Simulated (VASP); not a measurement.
Here is a VASP 6.6.1 calculation.

File INCAR:

```
  PREC = Accurate
  ENCUT = 520
  EDIFF = 1E-6
  ISMEAR = -1
  SIGMA = 0.1
  LREAL = False
  LASPH = True
  NELM = 60
  ALGO = Normal
  ISIF = 2
  LWAVE = False
  LCHARG = False
  NBANDS = 27
```

Contents of KPOINTS:

```
Automatic mesh
0
Gamma
  6 6 6
```

File POSCAR:

```
TlS
1.0
    2.0013342500      1.1554708700      7.3035166700
   -2.0013342500      1.1554708700      7.3035166700
    0.0000000000     -2.3109417400      7.3035166700
Tl S
2 2
Direct
    0.0000000000      0.0000000000      0.0000000000
    0.5000000000      0.5000000000      0.5000000000
    0.7351034600      0.7351034600      0.7351034600
    0.2648965400      0.2648965400      0.2648965400
```

Potentials or basis: VASP PAW LDA potentials, release 64 (Tl_d, S).

Command:

```console
$ cat potpaw_LDA.64/Tl_d/POTCAR potpaw_LDA.64/S/POTCAR > POTCAR
$ mpirun -np 1 vasp_std > vasp.out
```

Task: Predict the band gap on the k mesh.

Result: Zero (bands 19 and 20 overlap by 0.33 eV).

Task: What does it give for the largest force?

Result: 0.047 eV/Å.

Task: Estimate the pressure.

Result: -3.6 GPa.

Stress tensor (GPa, compression positive):
```
-3.38  0.00  0.00
 0.00 -3.38  0.00
 0.00  0.00 -4.06
```

Caveat: the cell stands under tension; spin-orbit coupling is left out, which moves the levels of the heavy elements.

Timing: a run of the LDA single point behind this (4 atoms in its input) took 4.8 min on one MPI rank of Intel Xeon (Emerald Rapids). The host was shared, so the time is rough.
